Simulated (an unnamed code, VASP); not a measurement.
**One calculation of Mo, two programs**

```
Mo
1.0
     3.11500    0.00000    0.00000
     0.00000    3.11500    0.00000
     0.00000    0.00000   18.23000
Mo
5
Cartesian
  0.0000 0.0000 6.0000
  1.5575 1.5575 7.5575
  0.0000 0.0000 9.1150
  1.5575 1.5575 10.6725
  0.0000 0.0000 12.2300
```

Alike in both runs: task single point; functional LDA; k mesh 16 × 16 × 1; occupations methfessel-paxton of order 1, width 0.1 eV; no spin polarisation.

```csv
,VASP,unnamed code
version,VASP 6.6.1,unnamed code
potentials or method,"VASP PAW LDA potentials, release 64 (Mo_sv)","scalar-relativistic, plane waves, PAW"
plane-wave cutoff (eV),520,420
valence electrons in the cell,70,70
```

|  | VASP | unnamed code | unnamed code less VASP |
| --- | --- | --- | --- |
| gap on the k mesh at the Fermi level (eV) | none | none | - |
| rms of the force components (eV/Å) | 0.690 | 0.706 | +0.0161 |

LDA's correlation is that of Perdew and Zunger in VASP and of Perdew and Wang (1992) in the unnamed code. Atom by atom the forces differ by 0.024 eV/Å (rms over components). A gap of «none» marks a metal or a gap that the smearing closes. The unnamed code's warnings: xc potential rough in thin density.

How long it took:

|  | VASP | unnamed code |
| --- | --- | --- |
| wall time | not given | 5.7 s |
| run on | 1 core | 4 threads |
| processor | Intel Xeon Platinum 8488C (Sapphire Rapids) | Arm Neoverse V2 |
| launch command | `mpirun -np 1 vasp_std > vasp.out` | `dft run input.yaml --threads 4 --pin off --max-ram 12288MiB --backend cpu --events-out ev --progress --plain --runs-dir out` |

Each time is that of a single run on a shared host, so it is rough. A run may also have computed things that aren't shown. The unnamed code was a development build. These times show the scale of the cost.
